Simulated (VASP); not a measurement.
Input of a VASP 6.6.1 run:

The input INCAR:

```
PREC = Accurate ; ENCUT = 520
EDIFF = 1E-6 ; ISMEAR = 0
SIGMA = 0.1 ; LREAL = F
LASPH = T ; NELM = 100
ALGO = Normal ; ISIF = 2
LWAVE = F ; LCHARG = F
GGA = PE ; NBANDS = 20
```

KPOINTS

```
regular mesh
0
Gamma
  6 6 6
```

File POSCAR:

```
B3F2
1.0
    4.1436506985      0.0000000000      0.0000000000
    0.0000000000      4.1436506985      0.0000000000
    0.0000000000      0.0000000000      4.1436506985
B F
3 2
Direct
    0.0000000000      0.5000000000      0.5000000000
    0.5000000000      0.0000000000      0.5000000000
    0.5000000000      0.5000000000      0.0000000000
    0.0000000000      0.0000000000      0.0000000000
    0.5000000000      0.5000000000      0.5000000000
```

Potentials or basis: VASP PAW PBE potentials, release 64 (B, F).

Launch:

```sh
$ cat potpaw_PBE.64/B/POTCAR potpaw_PBE.64/F/POTCAR > POTCAR
$ mpirun -np 1 vasp_std > vasp.out
```

**Question.** Estimate the pressure.

**Answer.** 0.1 GPa.

**Question.** Predict the band gap on the k mesh.

**Answer.** Zero (an odd number of electrons rules out a gap without spin polarisation).

Caveat: an odd number of electrons without spin polarisation forces a metal; a magnetic or distorted state may lie lower.

The PBE single point behind this (5 atoms in its input) needed 24 s of wall time on one MPI rank of Intel Xeon 8481C. The host was shared, so the time is rough.
